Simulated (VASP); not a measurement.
Cr:

```
CELL_PARAMETERS angstrom
-1.41496 1.41496 1.41496
1.41496 -1.41496 1.41496
1.41496 1.41496 -1.41496
ATOMIC_POSITIONS crystal
Cr 0.00000 0.00000 0.00000
```

Base run:

| Item | Value |
| --- | --- |
| Program | VASP 6.6.1 |
| Functional | r2SCAN |
| Potentials or basis | VASP PAW PBE potentials, release 64 (Cr_pv) |
| Cutoff | 550 eV |
| k mesh | 12 × 12 × 12 |
| Occupations | fermi-dirac, width 0.1 eV |
| Spin | no spin polarisation |

Its results: band gap on the k mesh zero (bands 6 and 7 overlap by 3.55 eV); pressure 0.2 GPa.

Task: The run is repeated on the same cell with these changes: k mesh from 12 × 12 × 12 to 2 × 2 × 2. What comes out?

Result: Band gap on the k mesh zero (bands 6 and 7 overlap by 3.53 eV); pressure 13.9 GPa.

Caveats: some runs use coarse meshes; the PAW data sets were made with another functional, which shifts forces and pressure a little; the run has no spin polarisation.

Of two timed runs behind this (r2SCAN single point), the shorter took 19 s of wall time and the longer 95 s, on one MPI rank of Intel Xeon 8259CL. Launch command: `mpirun -np 1 vasp_std > vasp.out`. The hosts were shared with other jobs, which can slow a run.
